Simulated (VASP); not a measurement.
# Na27SF26 (a cell with a defect) in VASP: single point with PBE

Aim: the single point of Na27SF26 (a cell with a defect) with PBE.

All numbers are computed with VASP 6.6.1; they aren't measurements. Logs are shortened: lines on timing, memory, paths and dates and some standing lists are left out, and cuts for length are marked.

### Step 1. The cell of the first run

The cell holds a defect, 54 atoms: a = 9.843 Å, b = 9.843 Å, c = 9.843 Å, α = 60.00°, β = 60.00°, γ = 60.00°.

### Step 2. Single point, PBE

Contents of INCAR:

```
PREC = Accurate
ENCUT = 520
EDIFF = 1E-6
ISMEAR = -1
SIGMA = 0.01
LREAL = Auto
LASPH = True
NELM = 120
ALGO = Normal
ISIF = 2
LWAVE = False
LCHARG = False
GGA = PE
NELECT = 378.0
NBANDS = 222
GGA_COMPAT = False
```

Contents of KPOINTS:

```
regular mesh
0
Gamma
  3 3 3
```

Contents of POSCAR:

```
Na27SF26
1.0
    0.0000000000      6.9600000000      6.9600000000
    6.9600000000      0.0000000000      6.9600000000
    6.9600000000      6.9600000000      0.0000000000
Na S F
27 1 26
Direct
    0.0014849659      0.0014849659      0.0014849659
   -0.0111792456     -0.0111792456      0.3445125789
    0.0014849659      0.0014849659      0.6622117689
   -0.0111792456      0.3445125789     -0.0111792456
   -0.0111792456      0.3445125789      0.3445125789
   -0.0003336712      0.3336670045      0.6666666667
    0.0014849659      0.6622117689      0.0014849659
   -0.0003336712      0.6666666667      0.3336670045
   -0.0003336712      0.6666666667      0.6666666667
    0.3445125789     -0.0111792456     -0.0111792456
    0.3445125789     -0.0111792456      0.3445125789
    0.3336670045     -0.0003336712      0.6666666667
    0.3445125789      0.3445125789     -0.0111792456
    0.3318483674      0.3318483674      0.3318483674
    0.3318483674      0.3318483674      0.6711215644
    0.3336670045      0.6666666667     -0.0003336712
    0.3318483674      0.6711215644      0.3318483674
    0.3336670045      0.6666666667      0.6666666667
    0.6622117689      0.0014849659      0.0014849659
    0.6666666667     -0.0003336712      0.3336670045
    0.6666666667     -0.0003336712      0.6666666667
    0.6666666667      0.3336670045     -0.0003336712
    0.6711215644      0.3318483674      0.3318483674
    0.6666666667      0.3336670045      0.6666666667
    0.6666666667      0.6666666667     -0.0003336712
    0.6666666667      0.6666666667      0.3336670045
    0.6666666667      0.6666666667      0.6666666667
    0.1666666667      0.1666666667      0.1666666667
    0.1666666667      0.1666666667      0.5120398442
    0.1666666667      0.1666666667      0.8212934892
    0.1666666667      0.5120398442      0.1666666667
    0.1654637493      0.5004009725      0.5004009725
    0.1666666667      0.5120398442      0.8212934892
    0.1666666667      0.8212934892      0.1666666667
    0.1666666667      0.8212934892      0.5120398442
    0.1678695841      0.8329323609      0.8329323609
    0.5120398442      0.1666666667      0.1666666667
    0.5004009725      0.1654637493      0.5004009725
    0.5120398442      0.1666666667      0.8212934892
    0.5004009725      0.5004009725      0.1654637493
    0.5004009725      0.5004009725      0.5004009725
    0.5042370404      0.5042370404      0.8290962929
    0.5120398442      0.8212934892      0.1666666667
    0.5042370404      0.8290962929      0.5042370404
    0.5042370404      0.8290962929      0.8290962929
    0.8212934892      0.1666666667      0.1666666667
    0.8212934892      0.1666666667      0.5120398442
    0.8329323609      0.1678695841      0.8329323609
    0.8212934892      0.5120398442      0.1666666667
    0.8290962929      0.5042370404      0.5042370404
    0.8290962929      0.5042370404      0.8290962929
    0.8329323609      0.8329323609      0.1678695841
    0.8290962929      0.8290962929      0.5042370404
    0.8329323609      0.8329323609      0.8329323609
```

Potentials or basis: VASP PAW PBE potentials, release 64 (Na_pv, S, F).

Command:

```bash
> cat potpaw_PBE.64/Na_pv/POTCAR potpaw_PBE.64/S/POTCAR potpaw_PBE.64/F/POTCAR > POTCAR
> mpirun -np 1 vasp_std > vasp.out
```

OUTCAR:

```text
PREC = Accurate
   ENCUT = 520
   EDIFF = 1E-6
   ISMEAR = -1
   LREAL = Auto
   LASPH = True
   NELM = 120
   ISIF = 2
   GGA = PE
   NELECT = 378.0

 ion  position               nearest neighbor table
   1  0.001  0.001  0.001-  30 2.30  34 2.30  46 2.30  36 2.35  48 2.35  52 2.35
   2  0.989  0.989  0.345-  53 2.22  28 2.48
   3  0.001  0.001  0.662-  35 2.30  47 2.30  29 2.30  54 2.35  48 2.35  36 2.35
   4  0.989  0.345  0.989-  51 2.22  28 2.48
   5  0.989  0.345  0.345-  50 2.22  28 2.48
   6  1.000  0.334  0.667-  29 2.24  30 2.24  48 2.31  32 2.31  51 2.32  50 2.32
   7  0.001  0.662  0.001-  33 2.30  49 2.30  31 2.30  54 2.35  52 2.35  36 2.35
   8  1.000  0.667  0.334-  31 2.24  34 2.24  52 2.31  32 2.31  53 2.32  50 2.32
   9  1.000  0.667  0.667-  33 2.24  35 2.24  32 2.31  54 2.31  53 2.32  51 2.32
  10  0.345  0.989  0.989-  45 2.22  28 2.48
  11  0.345  0.989  0.345-  44 2.22  28 2.48
  12  0.334  1.000  0.667-  29 2.24  30 2.24  36 2.31  38 2.31  45 2.32  44 2.32
  13  0.345  0.345  0.989-  42 2.22  28 2.48
  14  0.332  0.332  0.332-  29 2.30  31 2.30  37 2.30  32 2.35  38 2.35  40 2.35
  15  0.332  0.332  0.671-  30 2.30  33 2.30  39 2.30  38 2.35  32 2.35  41 2.35
  16  0.334  0.667  1.000-  31 2.24  34 2.24  36 2.31  40 2.31  45 2.32  42 2.32
  17  0.332  0.671  0.332-  34 2.30  35 2.30  43 2.30  40 2.35  32 2.35  41 2.35
[... 23 lines left out ...]
  41  0.500  0.500  0.500-  18 2.31  24 2.31  26 2.31  15 2.35  17 2.35  23 2.35
  42  0.504  0.504  0.829-  13 2.22  27 2.26  24 2.32  18 2.32  16 2.32  22 2.32
  43  0.512  0.821  0.167-  26 2.24  25 2.24  19 2.30  17 2.30
  44  0.504  0.829  0.504-  11 2.22  27 2.26  26 2.32  18 2.32  12 2.32  20 2.32
  45  0.504  0.829  0.829-  10 2.22  27 2.26  16 2.32  12 2.32  25 2.32  21 2.32
  46  0.821  0.167  0.167-  20 2.24  22 2.24  23 2.30   1 2.30
  47  0.821  0.167  0.512-  24 2.24  21 2.24   3 2.30  23 2.30
  48  0.833  0.168  0.833-   6 2.31  22 2.31  24 2.31   1 2.35   3 2.35  19 2.35
  49  0.821  0.512  0.167-  26 2.24  25 2.24   7 2.30  23 2.30
  50  0.829  0.504  0.504-   5 2.22  27 2.26  26 2.32  24 2.32   8 2.32   6 2.32
  51  0.829  0.504  0.829-   4 2.22  27 2.26  22 2.32   6 2.32  25 2.32   9 2.32
  52  0.833  0.833  0.168-   8 2.31  20 2.31  26 2.31   1 2.35   7 2.35  19 2.35
  53  0.829  0.829  0.504-   2 2.22  27 2.26  20 2.32   8 2.32  21 2.32   9 2.32
  54  0.833  0.833  0.833-   9 2.31  21 2.31  25 2.31  19 2.35   7 2.35   3 2.35

  LATTYP: Found a face centered cubic cell.
 ALAT       =    13.9200000000

  Lattice vectors:

 A1 = (   0.0000000000,   6.9600000000,   6.9600000000)
 A2 = (   6.9600000000,   0.0000000000,   6.9600000000)
 A3 = (   6.9600000000,   6.9600000000,   0.0000000000)

Analysis of symmetry for initial positions (statically):
=====================================================================
 Subroutine PRICEL returns:
 Original cell was already a primitive cell.

 Routine SETGRP: Setting up the symmetry group for a
 face centered cubic supercell.

 Subroutine GETGRP returns: Found 48 space group operations
 (whereof  6 operations were pure point group operations)
 out of a pool of 48 trial point group operations.

The static configuration has the point symmetry C_3v.
 The point group associated with its full space group is O_h .

Analysis of symmetry for dynamics (positions and initial velocities):
=====================================================================
 Subroutine PRICEL returns:
 Original cell was already a primitive cell.

 Routine SETGRP: Setting up the symmetry group for a
 face centered cubic supercell.

 Subroutine GETGRP returns: Found 48 space group operations
 (whereof  6 operations were pure point group operations)
 out of a pool of 48 trial point group operations.

The dynamic configuration has the point symmetry C_3v.
 The point group associated with its full space group is O_h .

 Subroutine INISYM returns: Found 48 space group operations
 (whereof  6 operations are pure point group operations),
 and found     1 'primitive' translations

----------------------------------------------------------------------------------------

                                     Primitive cell

  volume of cell :     674.3071

  direct lattice vectors                    reciprocal lattice vectors
     0.000000000  6.960000000  6.960000000    -0.071839080  0.071839080  0.071839080
     6.960000000  0.000000000  6.960000000     0.071839080 -0.071839080  0.071839080
     6.960000000  6.960000000  0.000000000     0.071839080  0.071839080 -0.071839080
[... 120 lines left out ...]

Automatic generation of k-mesh.
 Grid dimensions read from file:
 generate k-points for:    3    3    3

 Generating k-lattice:

  Cartesian coordinates                     Fractional coordinates (reciprocal lattice)
    -0.023946360  0.023946360  0.023946360     0.333333333  0.000000000  0.000000000
     0.023946360 -0.023946360  0.023946360     0.000000000  0.333333333  0.000000000
     0.023946360  0.023946360 -0.023946360     0.000000000  0.000000000  0.333333333

  Length of vectors
     0.041476312  0.041476312  0.041476312

  Shift w.r.t. Gamma in fractional coordinates (k-lattice)
     0.000000000  0.000000000  0.000000000

 Subroutine IBZKPT returns following result:
 ===========================================

 Found      4 irreducible k-points:

 Following reciprocal coordinates:
            Coordinates               Weight
  0.000000  0.000000  0.000000      1.000000
  0.333333  0.000000  0.000000      8.000000
  0.333333  0.333333  0.000000      6.000000
 -0.333333  0.333333  0.000000     12.000000
   k-points           NKPTS =      4   k-points in BZ     NKDIM =      4   number of bands    NBANDS=    222
   number of dos      NEDOS =    301   number of ions     NIONS =     54
   total plane-waves  NPLWV = 512000
   dimension x,y,z NGX =    80 NGY =   80 NGZ =   80
   dimension x,y,z NGXF=   160 NGYF=  160 NGZF=  160
   ions per type =              27   1  26
   NGX,Y,Z   is equivalent  to a cutoff of  13.51, 13.51, 13.51 a.u.
   NGXF,Y,Z  is equivalent  to a cutoff of  27.02, 27.02, 27.02 a.u.
 SYSTEM =  unknown system
   PREC   = accura    normal or accurate (medium, high low for compatibility)
   ISTART =      0    job   : 0-new  1-cont  2-samecut
   ICHARG =      2    charge: 1-file 2-atom 10-const
   ISPIN  =      1    spin polarized calculation?
   LNONCOLLINEAR =      F non collinear calculations
   LSORBIT =      F    spin-orbit coupling
   LASPH  =      T    aspherical Exc in radial PAW
   ENCUT  =  520.0 eV  38.22 Ry    6.18 a.u.  18.30 18.30 18.30*2*pi/ulx,y,z
   NELM   =    120;   NELMIN=  2; NELMDL= -5     # of ELM steps
   EDIFF  = 0.1E-05   stopping-criterion for ELM
   LREAL  =      T    real-space projection
   EDIFFG = 0.1E-04   stopping-criterion for IOM
   NSW    =      0    number of steps for IOM
   IBRION =     -1    ionic relax: 0-MD 1-quasi-New 2-CG
   NFREE  =      0    steps in history (QN), initial steepest desc. (CG)
   ISIF   =      2    stress and relaxation
   ISYM   =      2    0-nonsym 1-usesym 2-fastsym
   POTIM  = 0.5000    time-step for ionic-motion
   TEBEG  =    0.0;   TEEND  =   0.0 temperature during run
   PSTRESS=    0.0 pullay stress
   NELECT =     378.0000    total number of electrons
   NUPDOWN=      -1.0000    fix difference up-down
   EMIN   =  10.00;   EMAX   =-10.00  energy-range for DOS
   EFERMI =   0.00;   METHOD = LEGACY
   ISMEAR =    -1;   SIGMA  =   0.01  broadening in eV -4-tet -1-fermi 0-gaus
   EFERMI_NEDOS =   21; number of points for ismear=-14 and -15
   IALGO  =     38    algorithm
   IMIX   =      4    mixing-type and parameters
     AMIX     =   0.40;   BMIX     =  1.00
     AMIX_MAG =   1.60;   BMIX_MAG =  1.00
  volume/ion in A,a.u.               =      12.49        84.27
  Fermi-wavevector in a.u.,A,eV,Ry     =   1.349852  2.550851 24.791186  1.822101
  Thomas-Fermi vector in A             =   2.477405
   LORBIT       =      0    0 simple, 1 ext, 2 COOP (PROOUT), +10 PAW based schemes
   GGA     = PE    functional components
   LHFCALC =     F    Hartree Fock is set to
   AEXX    =    0.0000 exact exchange contribution
   IVDW    =     0    specifies the selected vdW correction
   LEPSILON=     F    determine dielectric tensor
   LRPA    =     F    only Hartree local field effects (RPA)
 non-spin polarized calculation
  energy-cutoff  :      520.00
  volume of cell :      674.31
 maximum number of plane-waves:     18178
 NGX is ok and might be reduce to    80
   NGX = 37   NGY = 37   NGZ = 37

 number of electron     377.9999987 magnetization

 Free energy of the ion-electron system (eV)
  ---------------------------------------------------
  ext. energy  EPLUGINS =         0.00000000
  ---------------------------------------------------
  free energy    TOTEN  =      -225.64272782 eV

  energy without entropy =     -225.64272782  energy(sigma->0) =     -225.64272782

 E-fermi :   1.9956     XC(G=0):  -9.2588

 val. band max:        1.7054339216   @ k =   0.0000   0.0000   0.0000
 cond. band min:       4.4026848194   @ k =   0.0000   0.0000   0.0000
 fundamental gap:      2.6972508978
 Fermi energy:         1.9955824467

 k-point     1 :       0.0000    0.0000    0.0000
  band No.  band energies     occupation
      1     -21.9157      2.00000
      2     -21.9157      2.00000
      3     -21.9157      2.00000
      4     -21.8756      2.00000
      5     -21.7682      2.00000
      6     -21.7578      2.00000
[... 805 lines left out ...]
    200       8.5983      0.00000
    201       8.7713      0.00000
 [bands above 201 left out]

------------------------ aborting loop because EDIFF is reached ----------------------------------------

  FORCE on cell =-STRESS in cart. coord.  units (eV):
  Direction    XX          YY          ZZ          XY          YZ          ZX
  --------------------------------------------------------------------------------------
  -------------------------------------------------------------------------------------
  Total       22.7356296     22.7356296     22.7356296     -0.0000000     -0.0000000     -0.0000000
  in kB       54.0206559     54.0206559     54.0206559     -0.0000000     -0.0000000     -0.0000000
  external PRESSURE =      54.0206559 kB  Pullay stress =       0.0000000 kB

 VOLUME and BASIS-vectors are now :
 -----------------------------------------------------------------------------
  energy-cutoff  :      520.00
  volume of cell :      674.31
      direct lattice vectors                 reciprocal lattice vectors
     0.000000000  6.960000000  6.960000000    -0.071839080  0.071839080  0.071839080
     6.960000000  0.000000000  6.960000000     0.071839080 -0.071839080  0.071839080
     6.960000000  6.960000000  0.000000000     0.071839080  0.071839080 -0.071839080

 POSITION                                       TOTAL-FORCE (eV/Angst)
 -----------------------------------------------------------------------------------
      0.02067      0.02067      0.02067         0.003793      0.003793      0.003793
      9.28000      9.28000     13.76438        -0.000000     -0.000000     -0.001822
      4.61933      4.61933      0.02067        -0.003793     -0.003793      0.003793
      9.28000     13.76438      9.28000        -0.000000     -0.001822      0.000000
      4.79562      9.28000      9.28000         0.001822     -0.000000      0.000000
      6.96232     11.59768      9.28000         0.002078     -0.002078      0.000000
[... 46 lines left out ...]
      9.28000      9.28000     11.54102        -0.000000     -0.000000      0.008068
     11.59442     11.59442     11.59442        -0.004937     -0.004937     -0.004937
 -----------------------------------------------------------------------------------
    total drift:                               -0.000288     -0.000288     -0.000288

  FREE ENERGIE OF THE ION-ELECTRON SYSTEM (eV)
  ---------------------------------------------------
  free  energy   TOTEN  =      -225.6427278219 eV

  energy  without entropy=     -225.6427278219  energy(sigma->0) =     -225.64272782
```

It took 31 min on 1 thread of Intel Xeon Platinum 8259CL at 2.50GHz (Skylake/Cascade Lake), shared host; peak memory 1.2 GiB.

Results:

```yaml
Free_energy: -225.6427 eV
Largest_force: 0.009 eV/Å
```

Forces in eV/Å, atoms in the order of the input:
```
Na   0.004  0.004  0.004
Na   0.000  0.000 -0.002
Na  -0.004 -0.004  0.004
Na   0.000 -0.002  0.000
Na   0.002  0.000  0.000
Na   0.002 -0.002  0.000
Na  -0.004  0.004 -0.004
Na   0.002  0.000 -0.002
Na   0.000 -0.002 -0.002
Na  -0.002  0.000  0.000
Na   0.000  0.002  0.000
Na  -0.002  0.002  0.000
Na   0.000  0.000  0.002
Na  -0.004 -0.004 -0.004
Na   0.004  0.004 -0.004
Na  -0.002  0.000  0.002
Na   0.004 -0.004  0.004
Na   0.000  0.002  0.002
Na   0.004 -0.004 -0.004
Na   0.000  0.002 -0.002
Na  -0.002  0.000 -0.002
Na   0.000 -0.002  0.002
Na  -0.004  0.004  0.004
Na   0.002  0.000  0.002
Na  -0.002 -0.002  0.000
Na   0.002  0.002  0.000
Na   0.000  0.000  0.000
S    0.000  0.000  0.000
F   -0.007 -0.007  0.000
F    0.007  0.007  0.000
F   -0.007  0.000 -0.007
F    0.005 -0.005 -0.005
F    0.000  0.007 -0.007
F    0.007  0.000  0.007
F    0.000 -0.007  0.007
F   -0.005  0.005  0.005
F    0.000 -0.007 -0.007
F   -0.005  0.005 -0.005
F    0.007  0.000 -0.007
F   -0.005 -0.005  0.005
F    0.005  0.005  0.005
F    0.000  0.000 -0.008
F    0.007 -0.007  0.000
F    0.000 -0.008  0.000
F    0.008  0.000  0.000
F    0.000  0.007  0.007
F   -0.007  0.000  0.007
F    0.005 -0.005  0.005
F   -0.007  0.007  0.000
F   -0.008  0.000  0.000
F    0.000  0.008  0.000
F    0.005  0.005 -0.005
F    0.000  0.000  0.008
F   -0.005 -0.005 -0.005
```

Caveat: the cell carries a net charge on a neutralising background, which shifts energy and pressure; the cell is charged against a uniform background, so pressure and absolute levels hang on convention.
